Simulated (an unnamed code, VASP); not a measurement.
## TiC: VASP beside the unnamed code

```
CELL_PARAMETERS angstrom
0.00000 2.15443 2.15443
2.15443 0.00000 2.15443
2.15443 2.15443 0.00000
ATOMIC_POSITIONS crystal
Ti 0.00000 0.00000 0.00000
C 0.50000 0.50000 0.50000
```

Alike in both runs: task relaxation of cell and atoms; functional PBE; k mesh 16 × 16 × 16; occupations fermi-dirac, width 0.05 eV; no spin polarisation.

|  | VASP | unnamed code |
| --- | --- | --- |
| version | VASP 6.6.1 | unnamed code |
| potentials or method | VASP PAW PBE potentials, release 64 (Ti_sv, C) | PAW with the unnamed code's default frozen-core files, scalar-relativistic |
| plane-wave cutoff (eV) | 600 | 420 |
| valence electrons in the cell | 16 | 16 |

```csv
,VASP,unnamed code,unnamed code less VASP
relaxed volume (Å³/atom),10.17,10.17,-0.008
relaxed length of the cell vector where the two differ most in proportion (Å),3.064,3.064,-0.0008
```

Time and hardware:

- unnamed code: 7.5 s of wall time on 1 thread of an Intel Xeon Platinum 8488C (Sapphire Rapids), started by `dft run input.yaml --threads 1 --pin off --max-ram 3584MiB --backend cpu --events-out ev --progress --plain --runs-dir out`.

Each time is that of a single run on a shared host, so it is rough. The unnamed code's time covers its whole relaxation, of 4 steps. The unnamed code was a development build. These times show the scale of the cost.
